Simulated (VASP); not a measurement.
# MgCd2Se3 (P-4m2) in VASP: further runs

Runs on MgCd2Se3. Level: PBE. Tasks: single point.

Program: VASP 6.6.1. These are calculated values, not measurements. Logs are shortened: lines on timing, memory, paths and dates and some standing lists are left out, and cuts for length are marked.

**1. The cell of the first run**

It takes space group P-4m2 (No. 115, tetragonal). Conventional cell: a = 3.922 Å, b = 3.922 Å, c = 8.712 Å, α = 90.00°, β = 90.00°, γ = 90.00°. Mg (site symmetry -4m2) has 4 Se at 2.77 Å and 4 Cd at 3.00 Å within 3.7 Å. Within 4.0 Å of Cd (site symmetry 2mm) lie 7 Se at 2.97 to 3.10 Å and 2 Mg at 3.00 Å and 4 Cd at 3.92 Å. Se (site symmetry 2mm) has 5 Cd at 2.97 to 3.10 Å and 10 Se at 3.44 to 3.92 Å and 2 Mg at 3.87 Å within 4.0 Å. Within 3.7 Å of Se (site symmetry -4m2) lie 4 Mg at 2.77 Å and 4 Cd at 3.00 Å.

The cell was generated, and may not be a known phase.

**2. Single point, PBE**

Contents of INCAR:

```
  ALGO = Normal
  EDIFF = 1E-7
  ENCUT = 520
  GGA = PE
  ISIF = 2
  ISMEAR = 0
  LASPH = True
  LCHARG = False
  LREAL = False
  LWAVE = False
  NBANDS = 31
  NELM = 60
  PREC = Accurate
  SIGMA = 0.1
```

Contents of KPOINTS:

```
k-points
0
Gamma
  4 4 2
```

Contents of POSCAR:

```
MgCd2Se3
1.0
    3.9220357500      0.0000000000      0.0000000000
    0.0000000000      3.9220357500      0.0000000000
    0.0000000000      0.0000000000      8.7124484700
Mg Cd Se
1 2 3
Direct
    0.5000000000      0.5000000000      0.0000000000
    0.5000000000      0.0000000000      0.7398749000
    0.0000000000      0.5000000000      0.2601251000
    0.5000000000      0.0000000000      0.3835413500
    0.0000000000      0.5000000000      0.6164586500
    0.0000000000      0.0000000000      0.0000000000
```

Potentials or basis: VASP PAW PBE potentials, release 64 (Mg, Cd, Se).

Launch:

```
$ cat potpaw_PBE.64/Mg/POTCAR potpaw_PBE.64/Cd/POTCAR potpaw_PBE.64/Se/POTCAR > POTCAR
$ mpirun -np 1 vasp_std > vasp.out
```

OUTCAR:

```text
EDIFF = 1E-7
   ENCUT = 520
   GGA = PE
   ISIF = 2
   ISMEAR = 0
   LASPH = True
   LREAL = False
   NELM = 60
   PREC = Accurate

 ion  position               nearest neighbor table
   1  0.500  0.500  0.000-   6 2.77   6 2.77   6 2.77   6 2.77   3 3.00   3 3.00   2 3.00   2 3.00

   2  0.500  0.000  0.740-   5 2.97   5 2.97   5 2.97   5 2.97   1 3.00   6 3.00   6 3.00   1 3.00
                             4 3.10
   3  0.000  0.500  0.260-   4 2.97   4 2.97   4 2.97   4 2.97   6 3.00   1 3.00   6 3.00   1 3.00
                             5 3.10
   4  0.500  0.000  0.384-   3 2.97   3 2.97   3 2.97   3 2.97   2 3.10
   5  0.000  0.500  0.616-   2 2.97   2 2.97   2 2.97   2 2.97   3 3.10
   6  0.000  0.000  0.000-   1 2.77   1 2.77   1 2.77   1 2.77   3 3.00   3 3.00   2 3.00   2 3.00

  LATTYP: Found a simple tetragonal cell.
 ALAT       =     3.9220357500
 C/A-ratio  =     2.2214097539

  Lattice vectors:

 A1 = (   3.9220357500,   0.0000000000,   0.0000000000)
 A2 = (   0.0000000000,   3.9220357500,   0.0000000000)
 A3 = (   0.0000000000,   0.0000000000,   8.7124484700)

Analysis of symmetry for initial positions (statically):
=====================================================================
 Subroutine PRICEL returns:
 Original cell was already a primitive cell.

 Routine SETGRP: Setting up the symmetry group for a
 simple tetragonal supercell.

 Subroutine GETGRP returns: Found  8 space group operations
 (whereof  8 operations were pure point group operations)
 out of a pool of 16 trial point group operations.

The static configuration has the point symmetry D_2d.

Analysis of symmetry for dynamics (positions and initial velocities):
=====================================================================
 Subroutine PRICEL returns:
 Original cell was already a primitive cell.

 Routine SETGRP: Setting up the symmetry group for a
 simple tetragonal supercell.

 Subroutine GETGRP returns: Found  8 space group operations
 (whereof  8 operations were pure point group operations)
 out of a pool of 16 trial point group operations.

The dynamic configuration has the point symmetry D_2d.

 Subroutine INISYM returns: Found  8 space group operations
 (whereof  8 operations are pure point group operations),
 and found     1 'primitive' translations

----------------------------------------------------------------------------------------

                                     Primitive cell

  volume of cell :     134.0181

  direct lattice vectors                    reciprocal lattice vectors
     3.922035750  0.000000000  0.000000000     0.254969629  0.000000000  0.000000000
     0.000000000  3.922035750  0.000000000     0.000000000  0.254969629  0.000000000
     0.000000000  0.000000000  8.712448470     0.000000000  0.000000000  0.114778297

  length of vectors
     3.922035750  3.922035750  8.712448470     0.254969629  0.254969629  0.114778297

  position of ions in fractional coordinates (direct lattice)
     0.500000000  0.500000000  0.000000000
     0.500000000  0.000000000  0.739874900
     0.000000000  0.500000000  0.260125100
     0.500000000  0.000000000  0.383541350
     0.000000000  0.500000000  0.616458650
     0.000000000  0.000000000  0.000000000

  ion indices of the primitive-cell ions
   primitive index   ion index
                 1           1
                 2           2
                 3           3
                 4           4
                 5           5
                 6           6

----------------------------------------------------------------------------------------

 KPOINTS: k-points

Automatic generation of k-mesh.
 Grid dimensions read from file:
 generate k-points for:    4    4    2

 Generating k-lattice:

  Cartesian coordinates                     Fractional coordinates (reciprocal lattice)
     0.063742407  0.000000000  0.000000000     0.250000000  0.000000000  0.000000000
     0.000000000  0.063742407  0.000000000     0.000000000  0.250000000  0.000000000
     0.000000000  0.000000000  0.057389149     0.000000000  0.000000000  0.500000000

  Length of vectors
     0.063742407  0.063742407  0.057389149

  Shift w.r.t. Gamma in fractional coordinates (k-lattice)
     0.000000000  0.000000000  0.000000000

 Subroutine IBZKPT returns following result:
 ===========================================

 Found     12 irreducible k-points:

 Following reciprocal coordinates:
            Coordinates               Weight
  0.000000  0.000000  0.000000      1.000000
  0.250000  0.000000  0.000000      4.000000
  0.500000  0.000000  0.000000      2.000000
  0.250000  0.250000  0.000000      4.000000
  0.500000  0.250000  0.000000      4.000000
  0.500000  0.500000  0.000000      1.000000
  0.000000  0.000000  0.500000      1.000000
  0.250000  0.000000  0.500000      4.000000
  0.500000  0.000000  0.500000      2.000000
  0.250000  0.250000  0.500000      4.000000
  0.500000  0.250000  0.500000      4.000000
  0.500000  0.500000  0.500000      1.000000
   k-points           NKPTS =     12   k-points in BZ     NKDIM =     12   number of bands    NBANDS=     31
   number of dos      NEDOS =    301   number of ions     NIONS =      6
   total plane-waves  NPLWV =  63000
   dimension x,y,z NGX =    30 NGY =   30 NGZ =   70
   dimension x,y,z NGXF=    60 NGYF=   60 NGZF=  140
   ions per type =               1   2   3
   NGX,Y,Z   is equivalent  to a cutoff of  12.72, 12.72, 13.36 a.u.
   NGXF,Y,Z  is equivalent  to a cutoff of  25.43, 25.43, 26.71 a.u.
 SYSTEM =  unknown system
   PREC   = accura    normal or accurate (medium, high low for compatibility)
   ISTART =      0    job   : 0-new  1-cont  2-samecut
   ICHARG =      2    charge: 1-file 2-atom 10-const
   ISPIN  =      1    spin polarized calculation?
   LNONCOLLINEAR =      F non collinear calculations
   LSORBIT =      F    spin-orbit coupling
   LASPH  =      T    aspherical Exc in radial PAW
   ENCUT  =  520.0 eV  38.22 Ry    6.18 a.u.   7.29  7.29 16.20*2*pi/ulx,y,z
   NELM   =     60;   NELMIN=  2; NELMDL= -5     # of ELM steps
   EDIFF  = 0.1E-06   stopping-criterion for ELM
   LREAL  =      F    real-space projection
   EDIFFG = 0.1E-05   stopping-criterion for IOM
   NSW    =      0    number of steps for IOM
   IBRION =     -1    ionic relax: 0-MD 1-quasi-New 2-CG
   NFREE  =      0    steps in history (QN), initial steepest desc. (CG)
   ISIF   =      2    stress and relaxation
   ISYM   =      2    0-nonsym 1-usesym 2-fastsym
   POTIM  = 0.5000    time-step for ionic-motion
   TEBEG  =    0.0;   TEEND  =   0.0 temperature during run
   PSTRESS=    0.0 pullay stress
   NELECT =      44.0000    total number of electrons
   NUPDOWN=      -1.0000    fix difference up-down
   EMIN   =  10.00;   EMAX   =-10.00  energy-range for DOS
   EFERMI =   0.00;   METHOD = LEGACY
   ISMEAR =     0;   SIGMA  =   0.10  broadening in eV -4-tet -1-fermi 0-gaus
   EFERMI_NEDOS =   21; number of points for ismear=-14 and -15
   IALGO  =     38    algorithm
   IMIX   =      4    mixing-type and parameters
     AMIX     =   0.40;   BMIX     =  1.00
     AMIX_MAG =   1.60;   BMIX_MAG =  1.00
  volume/ion in A,a.u.               =      22.34       150.73
  Fermi-wavevector in a.u.,A,eV,Ry     =   1.129374  2.134208 17.354049  1.275487
  Thomas-Fermi vector in A             =   2.266068
   LORBIT       =      0    0 simple, 1 ext, 2 COOP (PROOUT), +10 PAW based schemes
   GGA     = PE    functional components
   LHFCALC =     F    Hartree Fock is set to
   AEXX    =    0.0000 exact exchange contribution
   IVDW    =     0    specifies the selected vdW correction
   LEPSILON=     F    determine dielectric tensor
   LRPA    =     F    only Hartree local field effects (RPA)
 non-spin polarized calculation
 Gauss-broadening in eV      SIGMA  =   0.10
  energy-cutoff  :      520.00
  volume of cell :      134.02
 maximum number of plane-waves:      3640
 NGX is ok and might be reduce to    30

 number of electron      44.0000015 magnetization

 Free energy of the ion-electron system (eV)
  ---------------------------------------------------
  ext. energy  EPLUGINS =         0.00000000
  ---------------------------------------------------
  free energy    TOTEN  =       -14.61523711 eV

  energy without entropy =      -14.59477900  energy(sigma->0) =      -14.60500806

 E-fermi :   3.4345     XC(G=0):  -9.9961

 val. band max:        3.4133778644   @ k =   0.5000   0.5000   0.5000
 cond. band min:       3.4414192634   @ k =   0.2500   0.0000   0.5000
 fundamental gap:      0.0280413990
 Fermi energy:         3.4344676300

 k-point     1 :       0.0000    0.0000    0.0000
  band No.  band energies     occupation
      1     -10.7297      2.00000
      2      -9.5387      2.00000
      3      -8.4629      2.00000
      4      -5.2691      2.00000
      5      -5.2346      2.00000
      6      -5.2117      2.00000
[... 23 lines left out ...]
     30       9.3283      0.00000
     31      10.7579      0.00000

 k-point     2 :       0.2500    0.0000    0.0000
  band No.  band energies     occupation
      1     -10.5057      2.00000
      2      -9.2640      2.00000
      3      -8.4198      2.00000
      4      -5.3053      2.00000
      5      -5.2497      2.00000
      6      -5.1884      2.00000
[... 23 lines left out ...]
     30       9.3512      0.00000
     31       9.6607      0.00000

 k-point     3 :       0.5000    0.0000    0.0000
  band No.  band energies     occupation
      1     -10.2501      2.00000
      2      -8.6953      2.00000
      3      -8.6650      2.00000
      4      -5.3546      2.00000
      5      -5.2163      2.00000
      6      -5.2095      2.00000
[... 295 lines left out ...]
     30       9.5188      0.00000
     31       9.5249      0.00000

 k-point    12 :       0.5000    0.5000    0.5000
  band No.  band energies     occupation
      1      -9.8997      2.00000
      2      -8.5028      2.00000
      3      -8.5028      2.00000
      4      -5.3135      2.00000
      5      -5.3084      2.00000
      6      -5.2950      2.00000
[... 23 lines left out ...]
     30       9.9488      0.00000
     31      10.3591      0.00000

------------------------ aborting loop because EDIFF is reached ----------------------------------------

  FORCE on cell =-STRESS in cart. coord.  units (eV):
  Direction    XX          YY          ZZ          XY          YZ          ZX
  --------------------------------------------------------------------------------------
  -------------------------------------------------------------------------------------
  Total       -0.3961191     -0.3961191      3.1128277      0.0000000      0.0000000      0.0000000
  in kB       -4.7355786     -4.7355786     37.2136569      0.0000000      0.0000000      0.0000000
  external PRESSURE =       9.2474999 kB  Pullay stress =       0.0000000 kB

 VOLUME and BASIS-vectors are now :
 -----------------------------------------------------------------------------
  energy-cutoff  :      520.00
  volume of cell :      134.02
      direct lattice vectors                 reciprocal lattice vectors
     3.922035750  0.000000000  0.000000000     0.254969629  0.000000000  0.000000000
     0.000000000  3.922035750  0.000000000     0.000000000  0.254969629  0.000000000
     0.000000000  0.000000000  8.712448470     0.000000000  0.000000000  0.114778297

 POSITION                                       TOTAL-FORCE (eV/Angst)
 -----------------------------------------------------------------------------------
      1.96102      1.96102      0.00000        -0.000000      0.000000      0.000000
      1.96102      0.00000      6.44612        -0.000000     -0.000000     -1.638432
      0.00000      1.96102      2.26633         0.000000      0.000000      1.638432
      1.96102      0.00000      3.34158        -0.000000     -0.000000     -1.080804
      0.00000      1.96102      5.37086        -0.000000      0.000000      1.080804
      0.00000      0.00000      0.00000        -0.000000      0.000000      0.000000
 -----------------------------------------------------------------------------------
    total drift:                                0.000000      0.000000     -0.000000

  FREE ENERGIE OF THE ION-ELECTRON SYSTEM (eV)
  ---------------------------------------------------
  free  energy   TOTEN  =       -14.6152371073 eV

  energy  without entropy=      -14.5947790032  energy(sigma->0) =      -14.60500806
```

It took 58 s on 1 thread of Oxide Virtual Turin-like, shared host; peak memory 0.21 GiB.

Results:

| Quantity | Value |
| --- | --- |
| Free energy | -14.6152 eV |
| Pressure | 0.9 GPa |
| Largest force | 1.638 eV/Å |
| Band gap on the k mesh | zero (bands 22 and 23 overlap by 0.77 eV) |

Forces on the atoms (eV/Å):
```
Mg   0.000  0.000  0.000
Cd   0.000  0.000 -1.638
Cd   0.000  0.000  1.638
Se   0.000  0.000 -1.081
Se   0.000  0.000  1.081
Se   0.000  0.000  0.000
```

Levels at points of the mesh, in eV from the Fermi level:
```
           k point  band 18  band 19  band 20  band 21  band 22  band 23  band 24  band 25  band 26  band 27
(0.00, 0.00, 0.00)    -1.50    -1.50    -1.45    -0.95    -0.33    -0.33     1.34     1.68     3.54     4.34
(0.50, 0.00, 0.00)    -2.49    -1.44    -1.09    -0.33    -0.22     0.10     1.78     2.84     3.81     4.05
(0.50, 0.50, 0.00)    -3.61    -2.52    -2.23    -2.23    -0.80    -0.63     0.80     0.80     3.15     3.69
(0.00, 0.00, 0.50)    -1.74    -1.74    -1.55    -0.37    -0.13    -0.13     0.84     2.79     3.14     4.60
(0.50, 0.00, 0.50)    -2.48    -2.24    -0.33    -0.24    -0.21     1.21     1.31     2.40     3.40     3.71
(0.50, 0.50, 0.50)    -2.99    -1.97    -1.87    -1.82    -1.82    -0.23    -0.23    -0.02     2.05     5.36
```

Caveat: the k points lie up to 0.40 Å⁻¹ apart, too coarse for converged energies and pressures of a metal; semilocal functionals underestimate gaps, and a narrow one can read as zero; forces of over 1 eV/Å act on the atoms, so gaps and moduli don't describe the material at rest.

**3. Single point, PBE**

This run uses another cell than the first one, of 28.08 Å³/atom.

Contents of INCAR:

```
ALGO = Normal
EDIFF = 1E-7
ENCUT = 520
GGA = PE
ISIF = 2
ISMEAR = 0
LASPH = T
LCHARG = F
LREAL = F
LWAVE = F
NBANDS = 31
NELM = 80
PREC = Accurate
SIGMA = 0.1
```

KPOINTS is that of step 2.

Contents of POSCAR:

```
MgCd2Se3
1.0
    3.8589555602      0.0000000000      0.0000000000
    0.0000000000      3.8589555602      0.0000000000
    0.0000000000      0.0000000000     11.3145647075
Mg Cd Se
1 2 3
Direct
    0.5000000000      0.5000000000      0.0000000000
    0.5000000000      0.0000000000      0.5990114698
    0.0000000000      0.5000000000      0.4009885302
    0.5000000000      0.0000000000      0.3526091215
    0.0000000000      0.5000000000      0.6473908785
    0.0000000000      0.0000000000      0.0000000000
```

Potentials or basis: VASP PAW PBE potentials, release 64 (Mg, Cd, Se).

Launch:

```
$ cat potpaw_PBE.64/Mg/POTCAR potpaw_PBE.64/Cd/POTCAR potpaw_PBE.64/Se/POTCAR > POTCAR
$ mpirun -np 1 vasp_std > vasp.out
```

Wall time 72 s (1 thread of Oxide Virtual Turin-like, shared host); peak memory 0.26 GiB.

The run converged. Its results:

* Free energy: -16.5997 eV
* Pressure: 0.3 GPa
* Largest force: 0.065 eV/Å
* Band gap on the k mesh: 0.30 eV (least direct gap 0.45 eV)

Forces in eV/Å, atoms in the order of the input:
```
Mg   0.000  0.000  0.000
Cd   0.000  0.000  0.008
Cd   0.000  0.000 -0.008
Se   0.000  0.000 -0.065
Se   0.000  0.000  0.065
Se   0.000  0.000  0.000
```

Levels at points of the mesh, in eV from the valence-band top:
| k point | band 18 | band 19 | band 20 | band 21 | band 22 | band 23 | band 24 | band 25 | band 26 | band 27 |
| --- | --- | --- | --- | --- | --- | --- | --- | --- | --- | --- |
| (0.00, 0.00, 0.00) | -1.03 | -1.03 | -0.72 | -0.72 | -0.69 | 0.36 | 0.50 | 1.84 | 5.17 | 5.44 |
| (0.50, 0.00, 0.00) | -1.79 | -0.76 | -0.28 | -0.03 | 0.00 | 2.49 | 3.44 | 4.19 | 4.63 | 4.80 |
| (0.50, 0.50, 0.00) | -3.00 | -2.97 | -2.30 | -2.30 | -0.13 | 0.35 | 0.35 | 1.12 | 5.00 | 5.07 |
| (0.00, 0.00, 0.50) | -1.34 | -1.04 | -1.04 | -0.71 | -0.71 | 0.49 | 0.85 | 1.62 | 5.14 | 5.30 |
| (0.50, 0.00, 0.50) | -1.85 | -0.57 | -0.28 | -0.03 | 0.00 | 3.11 | 3.15 | 3.38 | 4.61 | 4.72 |
| (0.50, 0.50, 0.50) | -3.01 | -2.96 | -2.27 | -2.27 | -0.15 | 0.30 | 0.30 | 1.15 | 4.42 | 5.18 |

Caveat: semilocal functionals underestimate gaps, and a narrow one can read as zero. A k mesh can miss the band edges.

The gap in the log of VASP goes by the Fermi energy; the results here count the filled bands.